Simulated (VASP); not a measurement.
A run of VASP 6.6.1 is set up as follows.

INCAR

```
ALGO     = Normal         # electronic algorithm
EDIFF    = 1E-7           # SCF threshold, eV
ENCUT    = 520            # plane-wave cutoff, eV
GGA      = PE             # functional
ISIF     = 2              # what is computed and relaxed
ISMEAR   = 0              # smearing method
IVDW     = 12             # dispersion correction
LASPH    = T              # aspherical terms in the spheres
LCHARG   = T              # write CHGCAR
LELF     = T              # ELF
LREAL    = Auto         
LVHAR    = T            
LWAVE    = F              # write WAVECAR
NBANDS   = 235            # bands
NELM     = 100            # most SCF steps
PREC     = Accurate       # precision mode
SIGMA    = 0.02           # smearing width, eV
```

KPOINTS

```
k-points
0
Gamma
  1 1 1
```

Contents of POSCAR:

```
Si23H4O48
1.0
    9.8316000000      0.0000000000      0.0000000000
   -4.9158000000      8.5144150000      0.0000000000
    0.0000000000      0.0000000000     10.8182000000
Si O H
23 48 4
Direct
    0.2668430000      0.0009767400      0.1634700000
    0.0028516000      0.2703680000      0.3357050000
    0.2306050000      0.2354080000      0.0001007300
    0.2653480000      0.9977494000      0.6636500000
    0.9932126000      0.2663560000      0.8350300000
    0.2323110000      0.2285110000      0.5017520000
    0.2682820000      0.5027390000      0.1672110000
    0.9997803800      0.7676140000      0.3331480000
    0.2338640000      0.7330290000      0.9966533000
    0.9989205000      0.7666930000      0.8327140000
    0.2344290000      0.7356140000      0.4976220000
    0.7692410000      0.0042952000      0.1672390000
    0.4984520000      0.2670890000      0.3326380000
    0.7266420000      0.2320240000      0.0002954000
    0.7657180000      0.0012322000      0.6669000000
    0.4945750000      0.2657660000      0.8320270000
    0.7327730000      0.2338080000      0.4992370000
    0.7651740000      0.5008340000      0.1672980000
    0.5011880000      0.7703670000      0.3320530000
    0.7350830000      0.7369020000      0.0012113000
    0.7631940000      0.4995590000      0.6663380000
    0.5046480000      0.7692100000      0.8316280000
    0.7327490000      0.7354920000      0.4996880000
    0.0687650000      0.2066210000      0.4462400000
    0.2961240000      0.3658270000      0.1099080000
    0.1402060000      0.4347450000      0.2786630000
    0.2024600000      0.0698960000      0.0553950000
    0.3623780000      0.2944360000      0.3913610000
    0.4306990000      0.1384180000      0.2213530000
    0.0654320000      0.2098730000      0.9457150000
    0.3038820000      0.3517710000      0.6166480000
    0.1356700000      0.4290170000      0.7780800000
    0.1997120000      0.0574320000      0.5499300000
    0.3584550000      0.2958220000      0.8879650000
    0.4284840000      0.1364520000      0.7217280000
    0.0679010000      0.7063220000      0.4438320000
    0.2991160000      0.8684090000      0.1031500000
    0.1368330000      0.9300380000      0.2735220000
    0.2040780000      0.5698520000      0.0580140000
    0.3639780000      0.7993980000      0.3865800000
    0.4342950000      0.6406840000      0.2215190000
    0.0677460000      0.7049810000      0.9423610000
    0.2993620000      0.8643310000      0.6090240000
    0.1350350000      0.9300380000      0.7738950000
    0.2058530000      0.5699500000      0.5554350000
    0.3593880000      0.7870590000      0.8833780000
    0.4574520000      0.6484340000      0.7143040000
    0.5683340000      0.2046660000      0.4411890000
    0.7907210000      0.3628830000      0.1097040000
    0.6344730000      0.4331810000      0.2768560000
    0.7032200000      0.0691220000      0.0573170000
    0.8658290000      0.2991990000      0.3913950000
    0.9337440000      0.1415760000      0.2241200000
    0.5617480000      0.2046160000      0.9436860000
    0.7914020000      0.3622690000      0.6109670000
    0.6303510000      0.4323090000      0.7751710000
    0.7053660000      0.0690910000      0.5554790000
    0.8539980000      0.2927100000      0.8882170000
    0.9307640000      0.1366270000      0.7244910000
    0.5684650000      0.7078670000      0.4422990000
    0.7990200000      0.8685060000      0.1101390000
    0.6394420000      0.9356300000      0.2772850000
    0.7054800000      0.5714430000      0.0574340000
    0.8637870000      0.7971160000      0.3899890000
    0.9305870000      0.6356190000      0.2243800000
    0.5697540000      0.7090080000      0.9453830000
    0.7944690000      0.8645580000      0.6107280000
    0.6368080000      0.9393260000      0.7782680000
    0.7041320000      0.5699330000      0.5561050000
    0.8633810000      0.7966100000      0.8896810000
    0.9285160000      0.6335080000      0.7246220000
    0.4522990000      0.5477660000      0.7253400000
    0.2297450000      0.3561110000      0.6755540000
    0.3027980000      0.5849670000      0.5956360000
    0.1095667100      0.4973852600      0.6820736800
```

Potentials or basis: VASP PAW PBE potentials, release 64 (Si, O, H).

The run is started by

```console
$ cat potpaw_PBE.64/Si/POTCAR potpaw_PBE.64/O/POTCAR potpaw_PBE.64/H/POTCAR > POTCAR
$ mpirun -np 1 vasp_gam > vasp.out
```

Question: What does it give for the pressure?

Answer: 0.3 GPa.

Question: Predict the largest force.

Answer: 3.589 eV/Å.

Question: Predict the dispersion energy per atom.

Answer: -0.137 eV.

Question: Predict the band gap on the k mesh.

Answer: 5.46 eV.

Stress tensor (GPa, compression positive):
```
 0.26  0.15 -0.26
 0.15  0.83  0.20
-0.26  0.20 -0.22
```

Caveat: the k points lie up to 0.74 Å⁻¹ apart.

Cost: the PBE+D3(BJ) single point behind this (75 atoms in its input) took 16 min on one MPI rank of AMD EPYC 7R43 (Zen 3). The host was shared with other jobs.
